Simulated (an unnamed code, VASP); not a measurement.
# CoPdO2 in VASP and in the unnamed code

```
Co Pd O
1.0
     1.43106    0.82622    5.94557
    -1.43106    0.82622    5.94557
     0.00000   -1.65244    5.94557
Co Pd O
1 1 2
Direct
  0.50000 0.50000 0.50000
  0.00000 0.00000 0.00000
  0.11284 0.11284 0.11284
  0.88716 0.88716 0.88716
```

Alike in both runs: functional PBE; k mesh 18 × 18 × 18; occupations gaussian, width 0.1 eV; no spin polarisation.

The unnamed code relaxed the structure, and its values are those at the end. VASP's run is a single point on that final structure, the one shown.

|  | VASP | unnamed code |
| --- | --- | --- |
| version | VASP 6.6.1 | unnamed code |
| potentials or method | VASP PAW PBE potentials, release 64 (Co, Pd, O) | scalar-relativistic, plane waves, PAW |
| plane-wave cutoff (eV) | 520 | 420 |
| valence electrons in the cell | 31 | 47 |

The unnamed code gave:

- gap on the k mesh at the Fermi level (eV): none
- pressure (GPa): 0.0
- rms of the force components (eV/Å): 0.000

Problem. What did VASP give for the same quantities?

Solution. gap on the k mesh at the Fermi level (eV): none; pressure (GPa): -0.1; rms of the force components (eV/Å): 0.021.

A gap of «none» marks a metal or a gap that the smearing closes. VASP's potentials hold 31 valence electrons a cell and the unnamed code's 47, so a difference there can come from the potentials and not from the codes.

Time and hardware:

|  | VASP | unnamed code |
| --- | --- | --- |
| wall time | not given | 40 s |
| run on | 1 core | 2 threads |
| processor | Intel Xeon 8259CL | AMD EPYC 9R45 (Zen 5) |
| launch command | `mpirun -np 1 vasp_std > vasp.out` | `dft run input.yaml --threads 2 --pin off --max-ram 5120MiB --backend cpu --events-out ev --progress --plain --runs-dir out` |

Each time is that of a single run on a shared host, so it is rough. The unnamed code's time covers its whole relaxation, of 7 steps. The unnamed code was a development build. These times show the scale of the cost.
